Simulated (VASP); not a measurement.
# InSb: single point with r2SCAN

The system is InSb.

```xyz
2
Lattice="0.0167 3.2945 3.2632 3.2945 0.0167 3.2632 3.3112 3.3112 0.0000" Properties=species:S:1:pos:R:3 pbc="T T T"
In    0.0000    0.0000    0.0054
Sb    1.6556    1.6556    1.6262
```

This cell differs from its parent crystal: strained cell.

| Property | Result |
| --- | --- |
| Program | VASP 6.6.1 |
| Task | single point |
| Functional | r2SCAN |
| Potentials or basis | VASP PAW PBE potentials, release 64 (In_d, Sb) |
| Cutoff | 550 eV |
| k mesh | 10 × 10 × 10 |
| Occupations | gaussian, width 0.1 eV |
| Spin | no spin polarisation |

The pressure is -0.2 GPa and the band gap on the k mesh is 0.02 eV.

Stress tensor (GPa, compression positive):
```
-0.33 -0.29  0.00
-0.29 -0.33  0.00
 0.00  0.00 -0.05
```

Levels at points of the mesh, in eV from the valence-band top:
```csv
k point,band 7,band 8,band 9,band 10,band 11,band 12
"(0.00, 0.00, 0.00)",-0.07,-0.04,0.00,0.02,3.18,3.19
"(0.50, 0.00, 0.00)",-5.59,-1.07,-0.98,0.69,4.03,4.09
"(0.50, 0.50, 0.00)",-5.88,-2.32,-2.22,1.46,1.63,8.45
"(0.00, 0.00, 0.50)",-5.61,-1.00,-0.97,0.78,4.08,4.11
"(0.50, 0.00, 0.50)",-5.92,-2.22,-2.22,1.58,1.64,8.43
```

It took 23 min on 1 thread of Oxide Virtual Turin-like Processor (shared host), peak memory 0.35 GiB.

Caveat: the cell differs from its parent crystal (strained cell); the smearing spreads over this small gap; semilocal functionals underestimate gaps, and a narrow one can read as zero; the PAW data sets were made with another functional, which shifts forces and pressure a little; spin-orbit coupling is left out, which moves the levels of the heavy elements.
